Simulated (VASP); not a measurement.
# ZnSnO2 (P4/mmm) in VASP: notebook, part 2 of 3

VASP 6.6.1. The steps go on from the part before.

## 3. Single point, PBE

This run uses another cell than the first one, of 14.22 Å³/atom.

File INCAR:

```
SYSTEM = ZnSnO2
PREC = Accurate
ENCUT = 520
EDIFF = 1E-6
ISMEAR = 0
SIGMA = 0.1
LREAL = .False.
LASPH = .True.
NELM = 80
ALGO = Normal
ISIF = 2
LWAVE = .False.
LCHARG = .True.
GGA = PE
LELF = .True.
LVHAR = .True.
NBANDS = 27
```

File KPOINTS:

```
regular mesh
0
Gamma
  4 4 6
  0 0 0
```

File POSCAR:

```
ZnSnO2
1.0
    4.0642140072      0.0000000000      0.0000000000
    0.0000000000      4.0642140072      0.0000000000
    0.0000000000      0.0000000000      3.4442834596
Zn Sn O
1 1 2
Direct
    0.0000000000      0.0000000000      0.0000000000
    0.5000000000      0.5000000000      0.5000000000
    0.5000000000      0.0000000000      0.0000000000
    0.0000000000      0.5000000000      0.0000000000
```

Potentials or basis: VASP PAW PBE potentials, release 64 (Zn, Sn_d, O).

Launch:

```sh
$ cat potpaw_PBE.64/Zn/POTCAR potpaw_PBE.64/Sn_d/POTCAR potpaw_PBE.64/O/POTCAR > POTCAR
$ mpirun -np 1 vasp_std > vasp.out
```

OUTCAR:

```text
SYSTEM = ZnSnO2
   PREC = Accurate
   ENCUT = 520
   EDIFF = 1E-6
   ISMEAR = 0
   LREAL = .False.
   LASPH = .True.
   NELM = 80
   ISIF = 2
   GGA = PE

 ion  position               nearest neighbor table
   1  0.000  0.000  0.000-   3 2.03   4 2.03   4 2.03   3 2.03   2 3.35   2 3.35   2 3.35   2 3.35
                             2 3.35   2 3.35   2 3.35   2 3.35
   2  0.500  0.500  0.500-   3 2.66   4 2.66   3 2.66   4 2.66   3 2.66   3 2.66   4 2.66   4 2.66
                             1 3.35   1 3.35   1 3.35   1 3.35   1 3.35   1 3.35   1 3.35   1 3.35
   3  0.500  0.000  0.000-   1 2.03   1 2.03   2 2.66   2 2.66   2 2.66   2 2.66
   4  0.000  0.500  0.000-   1 2.03   1 2.03   2 2.66   2 2.66   2 2.66   2 2.66

  LATTYP: Found a simple tetragonal cell.
 ALAT       =     4.0642140072
 C/A-ratio  =     0.8474660669

  Lattice vectors:

 A1 = (   4.0642140072,   0.0000000000,   0.0000000000)
 A2 = (   0.0000000000,   4.0642140072,   0.0000000000)
 A3 = (   0.0000000000,   0.0000000000,   3.4442834596)

Analysis of symmetry for initial positions (statically):
=====================================================================
 Subroutine PRICEL returns:
 Original cell was already a primitive cell.

 Routine SETGRP: Setting up the symmetry group for a
 simple tetragonal supercell.

 Subroutine GETGRP returns: Found 16 space group operations
 (whereof 16 operations were pure point group operations)
 out of a pool of 16 trial point group operations.

The static configuration has the point symmetry D_4h.

Analysis of symmetry for dynamics (positions and initial velocities):
=====================================================================
 Subroutine PRICEL returns:
 Original cell was already a primitive cell.

 Routine SETGRP: Setting up the symmetry group for a
 simple tetragonal supercell.

 Subroutine GETGRP returns: Found 16 space group operations
 (whereof 16 operations were pure point group operations)
 out of a pool of 16 trial point group operations.

The dynamic configuration has the point symmetry D_4h.

 Subroutine INISYM returns: Found 16 space group operations
 (whereof 16 operations are pure point group operations),
 and found     1 'primitive' translations

----------------------------------------------------------------------------------------

                                     Primitive cell

  volume of cell :      56.8921

  direct lattice vectors                    reciprocal lattice vectors
     4.064214007  0.000000000  0.000000000     0.246050035  0.000000000  0.000000000
     0.000000000  4.064214007  0.000000000     0.000000000  0.246050035  0.000000000
     0.000000000  0.000000000  3.444283460     0.000000000  0.000000000  0.290336150

  length of vectors
     4.064214007  4.064214007  3.444283460     0.246050035  0.246050035  0.290336150

  position of ions in fractional coordinates (direct lattice)
     0.000000000  0.000000000  0.000000000
     0.500000000  0.500000000  0.500000000
     0.500000000  0.000000000  0.000000000
     0.000000000  0.500000000  0.000000000

  ion indices of the primitive-cell ions
   primitive index   ion index
                 1           1
                 2           2
                 3           3
                 4           4

[... 23 lines left out ...]

 Found     24 irreducible k-points:

 Following reciprocal coordinates:
            Coordinates               Weight
  0.000000  0.000000  0.000000      1.000000
  0.250000  0.000000  0.000000      4.000000
  0.500000  0.000000  0.000000      2.000000
  0.250000  0.250000  0.000000      4.000000
  0.500000  0.250000  0.000000      4.000000
  0.500000  0.500000  0.000000      1.000000
[... 16 lines left out ...]
  0.500000  0.250000  0.500000      4.000000
  0.500000  0.500000  0.500000      1.000000
   k-points           NKPTS =     24   k-points in BZ     NKDIM =     24   number of bands    NBANDS=     27
   number of dos      NEDOS =    301   number of ions     NIONS =      4
   total plane-waves  NPLWV =  25200
   dimension x,y,z NGX =    30 NGY =   30 NGZ =   28
   dimension x,y,z NGXF=    60 NGYF=   60 NGZF=   56
   ions per type =               1   1   2
   NGX,Y,Z   is equivalent  to a cutoff of  12.27, 12.27, 13.51 a.u.
   NGXF,Y,Z  is equivalent  to a cutoff of  24.54, 24.54, 27.03 a.u.
 SYSTEM =  ZnSnO2
   PREC   = accura    normal or accurate (medium, high low for compatibility)
   ISTART =      0    job   : 0-new  1-cont  2-samecut
   ICHARG =      2    charge: 1-file 2-atom 10-const
   ISPIN  =      1    spin polarized calculation?
   LNONCOLLINEAR =      F non collinear calculations
   LSORBIT =      F    spin-orbit coupling
   LASPH  =      T    aspherical Exc in radial PAW
   ENCUT  =  520.0 eV  38.22 Ry    6.18 a.u.   7.56  7.56  6.40*2*pi/ulx,y,z
   NELM   =     80;   NELMIN=  2; NELMDL= -5     # of ELM steps
   EDIFF  = 0.1E-05   stopping-criterion for ELM
   LREAL  =      F    real-space projection
   EDIFFG = 0.1E-04   stopping-criterion for IOM
   NSW    =      0    number of steps for IOM
   IBRION =     -1    ionic relax: 0-MD 1-quasi-New 2-CG
   NFREE  =      0    steps in history (QN), initial steepest desc. (CG)
   ISIF   =      2    stress and relaxation
   ISYM   =      2    0-nonsym 1-usesym 2-fastsym
   POTIM  = 0.5000    time-step for ionic-motion
   TEBEG  =    0.0;   TEEND  =   0.0 temperature during run
   PSTRESS=    0.0 pullay stress
   NELECT =      38.0000    total number of electrons
   NUPDOWN=      -1.0000    fix difference up-down
   EMIN   =  10.00;   EMAX   =-10.00  energy-range for DOS
   EFERMI =   0.00;   METHOD = LEGACY
   ISMEAR =     0;   SIGMA  =   0.10  broadening in eV -4-tet -1-fermi 0-gaus
   EFERMI_NEDOS =   21; number of points for ismear=-14 and -15
   IALGO  =     38    algorithm
   IMIX   =      4    mixing-type and parameters
     AMIX     =   0.40;   BMIX     =  1.00
     AMIX_MAG =   1.60;   BMIX_MAG =  1.00
  volume/ion in A,a.u.               =      14.22        95.98
  Fermi-wavevector in a.u.,A,eV,Ry     =   1.431041  2.704275 27.863069  2.047878
  Thomas-Fermi vector in A             =   2.550821
   LORBIT       =      0    0 simple, 1 ext, 2 COOP (PROOUT), +10 PAW based schemes
   GGA     = PE    functional components
   LHFCALC =     F    Hartree Fock is set to
   AEXX    =    0.0000 exact exchange contribution
   IVDW    =     0    specifies the selected vdW correction
   LEPSILON=     F    determine dielectric tensor
   LRPA    =     F    only Hartree local field effects (RPA)
 non-spin polarized calculation
 Gauss-broadening in eV      SIGMA  =   0.10
  energy-cutoff  :      520.00
  volume of cell :       56.89
 maximum number of plane-waves:      1556
   NGX = 15   NGY = 15   NGZ = 13

 number of electron      37.9999987 magnetization

 Free energy of the ion-electron system (eV)
  ---------------------------------------------------
  ext. energy  EPLUGINS =         0.00000000
  ---------------------------------------------------
  free energy    TOTEN  =       -18.39207161 eV

  energy without entropy =      -18.39051322  energy(sigma->0) =      -18.39129241

 E-fermi :   5.8700     XC(G=0): -10.8949

 val. band max:        5.8689860194   @ k =   0.5000   0.5000   0.0000
 cond. band min:       6.0487356370   @ k =   0.5000   0.5000   0.5000
 fundamental gap:      0.1797496176
 Fermi energy:         5.8699573056

 k-point     1 :       0.0000    0.0000    0.0000
  band No.  band energies     occupation
      1     -15.8685      2.00000
      2     -15.8628      2.00000
      3     -15.8266      2.00000
      4     -15.7552      2.00000
      5     -15.7552      2.00000
      6     -13.2244      2.00000
[... 709 lines left out ...]
     26      14.1565      0.00000
     27      21.7181      0.00000

------------------------ aborting loop because EDIFF is reached ----------------------------------------

  FORCE on cell =-STRESS in cart. coord.  units (eV):
  Direction    XX          YY          ZZ          XY          YZ          ZX
  --------------------------------------------------------------------------------------
  -------------------------------------------------------------------------------------
  Total        0.1715297      0.1715297      0.0064624      0.0000000      0.0000000      0.0000000
  in kB        4.8305635      4.8305635      0.1819920      0.0000000      0.0000000      0.0000000
  external PRESSURE =       3.2810397 kB  Pullay stress =       0.0000000 kB

 VOLUME and BASIS-vectors are now :
 -----------------------------------------------------------------------------
  energy-cutoff  :      520.00
  volume of cell :       56.89
      direct lattice vectors                 reciprocal lattice vectors
     4.064214007  0.000000000  0.000000000     0.246050035  0.000000000  0.000000000
     0.000000000  4.064214007  0.000000000     0.000000000  0.246050035  0.000000000
     0.000000000  0.000000000  3.444283460     0.000000000  0.000000000  0.290336150

 POSITION                                       TOTAL-FORCE (eV/Angst)
 -----------------------------------------------------------------------------------
      0.00000      0.00000      0.00000         0.000000      0.000000      0.000000
      2.03211      2.03211      1.72214         0.000000      0.000000      0.000000
      2.03211      0.00000      0.00000         0.000000      0.000000      0.000000
      0.00000      2.03211      0.00000         0.000000      0.000000      0.000000
 -----------------------------------------------------------------------------------
    total drift:                                0.000000     -0.000000      0.000000

  FREE ENERGIE OF THE ION-ELECTRON SYSTEM (eV)
  ---------------------------------------------------
  free  energy   TOTEN  =       -18.3920716086 eV

  energy  without entropy=      -18.3905132158  energy(sigma->0) =      -18.39129241
```

stdout:

```text
POSCAR found type information on POSCAR ZnSnO
 POSCAR found :  3 types and       4 ions
 scaLAPACK will be used
 LDA part: xc-table for (Slater+PW92), standard interpolation
 POSCAR, INCAR and KPOINTS ok, starting setup
 FFT: planning ... GRIDC
 FFT: planning ... GRID_SOFT
 FFT: planning ... GRID
 WAVECAR not read
 entering main loop
```

Wall time 47 s (1 thread of Intel Xeon 8259CL, shared host); peak memory 0.18 GiB.

What came out:

| Item | Value |
| --- | --- |
| Free energy | -18.3921 eV |
| Pressure | 0.3 GPa |
| Band gap on the k mesh | zero (bands 19 and 20 overlap by 0.05 eV) |

Levels at points of the mesh, in eV from the Fermi level:
```csv
k point,band 16,band 17,band 18,band 19,band 20,band 21,band 22,band 23
"(0.00, 0.00, 0.00)",-4.04,-2.90,-2.90,-2.57,-0.05,4.58,4.58,7.13
"(0.50, 0.00, 0.00)",-3.69,-3.05,-2.93,-1.09,0.68,4.80,4.96,6.19
"(0.50, 0.50, 0.00)",-2.62,-1.91,-0.94,0.00,0.52,0.52,3.61,5.03
"(0.00, 0.00, 0.50)",-3.42,-2.52,-2.52,-0.04,0.34,2.38,2.38,2.58
"(0.50, 0.00, 0.50)",-4.57,-3.84,-2.92,-1.15,1.38,3.08,3.25,5.26
"(0.50, 0.50, 0.50)",-4.47,-4.47,-1.91,-0.90,0.18,4.28,4.28,4.87
```

Caveat: the k points lie up to 0.39 Å⁻¹ apart; semilocal functionals underestimate gaps, and a narrow one can read as zero; spin-orbit coupling is left out, which moves the levels of the heavy elements.

(Continued in part 3 of 3.)

The gap in the log of VASP goes by the Fermi energy; the results here count the filled bands.